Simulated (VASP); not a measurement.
LiBe4:

```
CELL_PARAMETERS angstrom
2.03441 1.17457 3.31144
-2.03441 1.17457 3.31144
0.00000 -2.34914 3.31144
ATOMIC_POSITIONS crystal
Li 0.00000 0.00000 0.00000
Be 0.50000 0.50000 0.00000
Be 0.00000 0.50000 0.50000
Be 0.50000 0.00000 0.50000
Be 0.50000 0.50000 0.50000
```

The cell was generated, and may not be a known phase.

- Program: VASP 6.6.1
- Task: relaxation of cell and atoms
- Functional: PBE
- Potentials or basis: VASP PAW PBE potentials, release 64 (Li_sv, Be)
- Cutoff: 750 eV
- k mesh: 5 × 5 × 5
- Occupations: gaussian, width 0.2 eV
- Spin: no spin polarisation

At the start: pressure 23.8 GPa; volume 9.50 Å³/atom.

**Question.** How do energy, volume and symmetry change on relaxing?

**Answer.** Over 12 steps the energy falls by 429.7 meV/atom and the volume is 11.21 Å³/atom (+18.1 %); space group R-3m (No. 166, to 0.1 Å) before, Pm-3m (No. 221, to 0.1 Å).

Step by step:
| step | energy change (eV) | largest force (eV/Å) | pressure (GPa) | volume (Å³) |
| --- | --- | --- | --- | --- |
| 1 | 0.0000 | 0.0000 | 23.79 | 47.48 |
| 2 | -1.1808 | 0.0000 | 2.50 | 57.69 |
| 3 | -1.2754 | 0.0000 | -1.83 | 61.39 |
| 4 | -1.2806 | 0.0000 | -2.89 | 62.49 |
| 5 | -1.4178 | 0.0000 | -2.47 | 61.07 |
| 6 | -1.8781 | 0.0000 | 0.43 | 56.38 |
| 7 | -1.5435 | 0.0000 | 20.56 | 45.01 |
| 8 | -2.0011 | 0.0000 | 6.47 | 51.54 |
| 9 | -2.0870 | 0.0000 | 3.89 | 53.09 |
| 10 | -2.1357 | 0.0000 | 1.52 | 54.82 |
| 11 | -2.1206 | 0.0000 | -2.09 | 57.74 |
| 12 | -2.1484 | 0.0000 | -0.03 | 56.06 |

Final structure:
```
CELL_PARAMETERS angstrom
2.69382 1.55528 2.23021
-2.69382 1.55528 2.23021
0.00000 -3.11056 2.23021
ATOMIC_POSITIONS crystal
Li 0.00000 0.00000 0.00000
Be 0.50000 0.50000 0.00000
Be 0.00000 0.50000 0.50000
Be 0.50000 0.00000 0.50000
Be 0.50000 0.50000 0.50000
```

Caveat: the k points lie up to 0.33 Å⁻¹ apart in the final cell, too coarse for converged energies and pressures of a metal; the volume moved by over 15 % at a fixed basis, so the end points are rough.

The PBE cell relaxation behind this (5 atoms in its input) took 4.6 min of wall time on one MPI rank of Intel Xeon 8481C. Launch command: `mpirun -np 1 vasp_std > vasp.out`. The host was shared with other jobs, which can slow a run.
